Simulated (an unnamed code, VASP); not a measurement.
# Co in VASP and in the unnamed code

The input INCAR:

```
  PREC = Accurate
  ENCUT = 600
  EDIFF = 1E-6
  ISMEAR = -1
  SIGMA = 0.05
  LREAL = False
  LASPH = True
  NELM = 200
  ALGO = Normal
  ISIF = 2
  LWAVE = False
  LCHARG = False
  ISPIN = 2
  MAGMOM = 2 2
  LORBIT = 11
  LMAXMIX = 4
  GGA = PE
  NBANDS = 20
  GGA_COMPAT = False
```

KPOINTS

```
Automatic mesh
0
Gamma
  19 19 10
```

POSCAR

```
Co
1.0
    2.5693808868      0.0000000000      0.0000000000
   -1.2846904434      2.2251491200      0.0000000000
    0.0000000000      0.0000000000      4.0910000000
Co
2
Direct
    0.3333333333      0.6666666667      0.2500000000
    0.6666666667      0.3333333333      0.7500000000
```

Input for the unnamed code:

```yaml
crystal:
  lattice:
    - [2.5693808868, 0.0, 0.0]
    - [-1.2846904434, 2.22514912, 0.0]
    - [0.0, 0.0, 4.091]
  atoms:
    - { symbol: Co, position: [0.3333333333, 0.6666666667, 0.25], spin: 2.0 }
    - { symbol: Co, position: [0.6666666667, 0.3333333333, 0.75], spin: 2.0 }
magnetization:
  spin_polarized: true
kpoints:
  mp_grid: { grid: [19, 19, 10] }
  band_path:
    path:
      - [0.0, 0.0, 0.0]
      - [0.5, 0.0, 0.0]
      - [0.3333333333, 0.3333333333, 0.0]
      - [0.0, 0.0, 0.0]
      - [0.0, 0.0, 0.5]
      - [0.5, 0.0, 0.5]
      - [0.3333333333, 0.3333333333, 0.5]
      - [0.0, 0.0, 0.5]
      - [0.5, 0.0, 0.5]
    npoints: 5
scf:
  occupations: { method: fermi_dirac, width: 0.05 }
hamiltonian:
  xc: pbe
  pseudopotentials: { kind: all_electron, lapw: { basis_error: 0.0005 } }
output:
  forces: true
  stress: true
  eigenvalues: true
```

Change from the starting cell: equal xx and yy strain of +2 %.

Alike in both runs: task single point; functional PBE; k mesh 19 × 19 × 10; occupations fermi-dirac, width 0.05 eV; collinear spin.

```csv
,VASP,unnamed code
version,VASP 6.6.1,unnamed code
potentials or method,"VASP PAW PBE potentials, release 64 (Co), cutoff 600 eV","all-electron LAPW, scalar-relativistic"
```

VASP gave:

* pressure (GPa): -13.7
* traceless stress, the component that is largest in VASP (GPa): 2.18
* net moment per atom (μB): 1.65
* size of the moment on the site where the two differ most (μB): 1.69

Task: Estimate the unnamed code's values.

Result: Pressure (GPa): -13.3; traceless stress, the component that is largest in VASP (GPa): 2.40; net moment per atom (μB): 1.67; size of the moment on the site where the two differ most (μB): 1.73.

Site moments also hang on the region over which each program counts them. The unnamed code ran all-electron here, and VASP with PAW potentials.

How long it took:

|  | VASP | unnamed code |
| --- | --- | --- |
| wall time | not given | 78 s |
| run on | 1 core | 1 thread |
| processor | virtual AMD Turin | Intel Xeon Platinum 8488C (Sapphire Rapids) |
| launch command | `mpirun -np 1 vasp_std > vasp.out` | `dft run input.yaml --threads 1 --pin off --max-ram 3072MiB --backend cpu --events-out ev --progress --plain --runs-dir out` |

Each run was timed once on a shared host, so it is rough. A time includes anything else that the run computed. The unnamed code was a development build. These times show the scale of the cost.
